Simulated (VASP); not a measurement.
Input of a VASP 6.6.1 run:

The input INCAR:

```
ALGO = Normal
EDIFF = 1E-6
ENCUT = 400
GGA = PE
GGA_COMPAT = F
ISIF = 2
ISMEAR = 0
LASPH = T
LCHARG = F
LREAL = F
LWAVE = F
NBANDS = 64
NELM = 120
NELMDL = -8
PREC = Accurate
SIGMA = 0.15
```

KPOINTS

```
k-points
0
Gamma
  4 4 1
```

POSCAR

```
Al20SiCl4
1.0
    5.7275650000      0.0000000000      0.0000000000
    0.0000000000      5.7275650000      0.0000000000
    0.0000000000      0.0000000000     21.1000000000
Al Si Cl
20 1 4
Direct
    0.0000000000      0.0000000000      0.0473933649
    0.4999999127      0.0000000000      0.0473933649
    0.0000000000      0.4999999127      0.0473933649
    0.4999999127      0.4999999127      0.0473933649
    0.2484891922      0.2504514571      0.1447790521
    0.7487546628      0.2515032130      0.1449292417
    0.2502164532      0.7502895209      0.1448870142
    0.7495764780      0.7506896910      0.1452676777
   -0.0015154782      0.0018817770      0.2409107583
    0.4953213102      0.0027208770      0.2410298104
   -0.0016275677      0.4997614169      0.2407160190
    0.4975714811      0.5006848460      0.2410862559
    0.2468274040      0.2561292626      0.3416014692
    0.7516436741      0.2542556916      0.3381868720
    0.2452579761      0.7572467532      0.3377138863
    0.7467431622      0.7516459438      0.3346372512
   -0.0023285637      0.0040669988      0.4387088152
    0.5118576568      0.0026019783      0.4348070616
   -0.0094940869      0.5215104499      0.4399963507
    0.5003695288      0.5133342005      0.4318973934
   -0.0296981352      0.4964968534      0.6136222749
    0.1663382258      0.1405120675      0.5320963507
    0.2902254274      0.5856656363      0.6507277251
   -0.2220315265      0.8020678945      0.6077886730
   -0.1883337858      0.2995484119      0.6840342654
```

Potentials or basis: VASP PAW PBE potentials, release 64 (Al, Si, Cl).

The run is started by

```console
$ cat potpaw_PBE.64/Al/POTCAR potpaw_PBE.64/Si/POTCAR potpaw_PBE.64/Cl/POTCAR > POTCAR
$ mpirun -np 1 vasp_std > vasp.out
```

What does it give for the band gap on the k mesh?

Zero (bands 46 and 47 overlap by 0.71 eV).

Predict the largest force.

0.467 eV/Å.

Forces on the atoms (eV/Å):
```
Al   0.014  0.030  0.061
Al  -0.009 -0.058  0.043
Al  -0.052 -0.015  0.026
Al   0.051  0.072 -0.019
Al  -0.005  0.000  0.017
Al  -0.001  0.002  0.020
Al  -0.001  0.000  0.023
Al   0.004 -0.003  0.024
Al  -0.003  0.007  0.024
Al  -0.007  0.009  0.031
Al  -0.004 -0.004  0.023
Al  -0.003 -0.002  0.030
Al   0.007  0.009  0.049
Al   0.023  0.020  0.040
Al  -0.002  0.020  0.020
Al  -0.005  0.000 -0.011
Al   0.002  0.031  0.080
Al   0.047 -0.012 -0.023
Al   0.012  0.048 -0.035
Al   0.032  0.016  0.022
Si  -0.112  0.077 -0.007
Cl   0.181 -0.286 -0.322
Cl  -0.099 -0.008 -0.039
Cl  -0.077  0.039 -0.020
Cl   0.009  0.007 -0.058
```

Caveat: there is no dipole correction, which matters where the two faces differ.

Run time: the PBE single point behind this (25 atoms in its input) needed 21 min of wall time on one MPI rank of virtual AMD Turin. The host was shared with other jobs.
